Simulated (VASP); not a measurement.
# TiO (F-43m) in VASP: further runs

Runs on TiO. Level: r2SCAN. Tasks: single point.

Everything below comes from runs of VASP 6.6.1. Logs are shortened: lines on timing, memory, paths and dates and some standing lists are left out, and cuts for length are marked.

## (1) The cell of the first run

It takes space group F-43m (No. 216, cubic). Conventional cell: a = 4.610 Å, b = 4.610 Å, c = 4.610 Å, α = 90.00°, β = 90.00°, γ = 90.00°. Ti (site symmetry -43m) has 4 O at 2.00 Å within 2.6 Å. O (site symmetry -43m) has 4 Ti at 2.00 Å within 2.6 Å.

## (2) Single point, r2SCAN, collinear spin, zero start

POSCAR

```
TiO
1.0
    0.0000000000      2.3051679817      2.3051679817
    2.3051679817      0.0000000000      2.3051679817
    2.3051679817      2.3051679817      0.0000000000
Ti O
1 1
Direct
    0.0000000000      0.0000000000      0.0000000000
    0.2500000000      0.2500000000      0.2500000000
```

INCAR.step1

```
  PREC = Accurate
  ENCUT = 520
  ISMEAR = 0
  SIGMA = 0.1
  LREAL = False
  LASPH = True
  NELM = 150
  ISPIN = 2
  MAGMOM = 0 0
  NUPDOWN = 0.0
  LMAXMIX = 4
  NBANDS = 20
  GGA = PE
  ALGO = Normal
  EDIFF = 1E-4
  LWAVE = True
  LCHARG = False
```

INCAR.step2

```
  PREC = Accurate
  ENCUT = 520
  EDIFF = 1E-7
  ISMEAR = 0
  SIGMA = 0.1
  LREAL = False
  LASPH = True
  NELM = 150
  ALGO = Normal
  ISIF = 2
  LWAVE = False
  LCHARG = False
  ISPIN = 2
  MAGMOM = 0 0
  LORBIT = 11
  NUPDOWN = 0.0
  LMAXMIX = 4
  METAGGA = R2SCAN
  LMIXTAU = True
  NBANDS = 20
  ISTART = 1
```

KPOINTS

```
regular mesh
0
Gamma
  16 16 16
```

Potentials or basis: VASP PAW PBE potentials, release 64 (Ti_sv, O).

On the command line:

```console
cat potpaw_PBE.64/Ti_sv/POTCAR potpaw_PBE.64/O/POTCAR > POTCAR
cp INCAR.step1 INCAR
mpirun -np 1 vasp_std > vasp.out
cp INCAR.step2 INCAR
mpirun -np 1 vasp_std > vasp.out
```

OUTCAR:

```text
PREC = Accurate
   ENCUT = 520
   EDIFF = 1E-7
   ISMEAR = 0
   LREAL = False
   LASPH = True
   NELM = 150
   ISIF = 2
   ISPIN = 2
   LORBIT = 11
   NUPDOWN = 0.0
   METAGGA = R2SCAN
   ISTART = 1

 ion  position               nearest neighbor table
   1  0.000  0.000  0.000-   2 2.00   2 2.00   2 2.00   2 2.00
   2  0.250  0.250  0.250-   1 2.00   1 2.00   1 2.00   1 2.00

  LATTYP: Found a face centered cubic cell.
 ALAT       =     4.6103359634

  Lattice vectors:

 A1 = (   0.0000000000,   2.3051679817,   2.3051679817)
 A2 = (   2.3051679817,   0.0000000000,   2.3051679817)
 A3 = (   2.3051679817,   2.3051679817,   0.0000000000)

Analysis of symmetry for initial positions (statically):
=====================================================================
 Subroutine PRICEL returns:
 Original cell was already a primitive cell.

 Routine SETGRP: Setting up the symmetry group for a
 face centered cubic supercell.

 Subroutine GETGRP returns: Found 24 space group operations
 (whereof 24 operations were pure point group operations)
 out of a pool of 48 trial point group operations.

The static configuration has the point symmetry T_d .

Analysis of symmetry for dynamics (positions and initial velocities):
=====================================================================
 Subroutine PRICEL returns:
 Original cell was already a primitive cell.

 Routine SETGRP: Setting up the symmetry group for a
 face centered cubic supercell.

 Subroutine GETGRP returns: Found 24 space group operations
 (whereof 24 operations were pure point group operations)
 out of a pool of 48 trial point group operations.

The dynamic configuration has the point symmetry T_d .

Analysis of structural, dynamic, and magnetic symmetry:
=====================================================================
 Subroutine PRICEL returns:
 Original cell was already a primitive cell.

 Routine SETGRP: Setting up the symmetry group for a
 face centered cubic supercell.

 Subroutine GETGRP returns: Found 24 space group operations
 (whereof 24 operations were pure point group operations)
 out of a pool of 48 trial point group operations.

The overall configuration has the point symmetry T_d .

 Subroutine INISYM returns: Found 24 space group operations
 (whereof 24 operations are pure point group operations),
 and found     1 'primitive' translations

----------------------------------------------------------------------------------------
[... 115 lines left out ...]
  Fermi-wavevector in a.u.,A,eV,Ry     =   1.477247  2.791592 29.691428  2.182258
  Thomas-Fermi vector in A             =   2.591674
   LORBIT       =     11    0 simple, 1 ext, 2 COOP (PROOUT), +10 PAW based schemes
   METAGGA = R2SCAN    functional components
   LHFCALC =     F    Hartree Fock is set to
   AEXX    =    0.0000 exact exchange contribution
   IVDW    =     0    specifies the selected vdW correction
   LEPSILON=     F    determine dielectric tensor
   LRPA    =     F    only Hartree local field effects (RPA)
 spin polarized calculation
 Gauss-broadening in eV      SIGMA  =   0.10
  energy-cutoff  :      520.00
  volume of cell :       24.50
 maximum number of plane-waves:       684
   NGX = 13   NGY = 13   NGZ = 13

 number of electron      17.9999994 magnetization       0.0000000

 number of electron      17.9999994 magnetization      -0.0000000

 Free energy of the ion-electron system (eV)
  ---------------------------------------------------
  ext. energy  EPLUGINS =         0.00000000
  ---------------------------------------------------
  free energy    TOTEN  =       -23.64367424 eV

  energy without entropy =      -23.63231959  energy(sigma->0) =      -23.63799692

 E-fermi :   8.9562     XC(G=0): -12.1156

 val. band max:        8.9458609869   @ k =  -0.4375   0.3750   0.1875
 cond. band min:       8.9565353622   @ k =  -0.2500   0.1875   0.0000
 fundamental gap:      0.0106743753
 Fermi energy:         8.9562125343

 spin component 1

 k-point     1 :       0.0000    0.0000    0.0000
  band No.  band energies     occupation
      1     -51.6226      1.00000
      2     -26.7322      1.00000
      3     -26.7322      1.00000
      4     -26.7322      1.00000
      5     -13.9340      1.00000
      6       1.1336      1.00000
[... 541 lines left out ...]
     19      28.1116      0.00000
     20      29.3859      0.00000

 [... further k-points ...]

 spin component 2

 k-point     1 :       0.0000    0.0000    0.0000
  band No.  band energies     occupation
      1     -51.6226      1.00000
      2     -26.7322      1.00000
      3     -26.7322      1.00000
      4     -26.7322      1.00000
      5     -13.9340      1.00000
      6       1.1336      1.00000
[... 541 lines left out ...]
     19      28.1116      0.00000
     20      29.3859      0.00000

 [... further k-points ...]

------------------------ aborting loop because EDIFF is reached ----------------------------------------

  FORCE on cell =-STRESS in cart. coord.  units (eV):
  Direction    XX          YY          ZZ          XY          YZ          ZX
  --------------------------------------------------------------------------------------
  -------------------------------------------------------------------------------------
  Total        0.1442918      0.1442918      0.1442918      0.0000000     -0.0000000      0.0000000
  in kB        9.4365769      9.4365769      9.4365769      0.0000000     -0.0000000      0.0000000
  external PRESSURE =       9.4365769 kB  Pullay stress =       0.0000000 kB

 VOLUME and BASIS-vectors are now :
 -----------------------------------------------------------------------------
  energy-cutoff  :      520.00
  volume of cell :       24.50
      direct lattice vectors                 reciprocal lattice vectors
     0.000000000  2.305167982  2.305167982    -0.216903932  0.216903932  0.216903932
     2.305167982  0.000000000  2.305167982     0.216903932 -0.216903932  0.216903932
     2.305167982  2.305167982  0.000000000     0.216903932  0.216903932 -0.216903932

 POSITION                                       TOTAL-FORCE (eV/Angst)
 -----------------------------------------------------------------------------------
      0.00000      0.00000      0.00000         0.000000      0.000000      0.000000
      1.15258      1.15258      1.15258        -0.000000     -0.000000     -0.000000
 -----------------------------------------------------------------------------------
    total drift:                                0.000000      0.000000      0.000000

  FREE ENERGIE OF THE ION-ELECTRON SYSTEM (eV)
  ---------------------------------------------------
  free  energy   TOTEN  =       -23.6436742427 eV

  energy  without entropy=      -23.6323195875  energy(sigma->0) =      -23.63799692

 total charge

# of ion       s       p       d       tot
------------------------------------------
    1        2.161   6.179   1.915  10.255
    2        1.574   3.528   0.000   5.103
--------------------------------------------------
tot          3.735   9.707   1.915  15.358

 magnetization (x)

# of ion       s       p       d       tot
------------------------------------------
    1        0.000   0.000   0.000   0.000
    2       -0.000  -0.000   0.000  -0.000
--------------------------------------------------
tot          0.000  -0.000   0.000  -0.000
```

OUTCAR.step1:

```text
PREC = Accurate
   ENCUT = 520
   ISMEAR = 0
   LREAL = False
   LASPH = True
[... 1349 lines left out ...]
      0.00000      0.00000      0.00000         0.000000      0.000000      0.000000
      1.15258      1.15258      1.15258        -0.000000     -0.000000     -0.000000
 -----------------------------------------------------------------------------------
    total drift:                                0.000000      0.000000      0.000000

  FREE ENERGIE OF THE ION-ELECTRON SYSTEM (eV)
  ---------------------------------------------------
  free  energy   TOTEN  =       -17.1472347199 eV

  energy  without entropy=      -17.1343649033  energy(sigma->0) =      -17.14079981
```

It took 2.6 min on 1 thread of Intel Xeon 6975P-C (Granite Rapids), shared host; peak memory 0.24 GiB.

What came out:

```yaml
Free_energy: -23.6437 eV
Pressure: 0.9 GPa
Net_moment: 0.00 μB per cell
Valence_electrons_inside_the_program's_atomic_spheres: Ti 10.26; O 5.10
```

Caveat: the PAW data sets were made with another functional, which shifts forces and pressure a little; the total moment is fixed, so each spin has its own Fermi level.

(Part 1 of 2 ends here.)
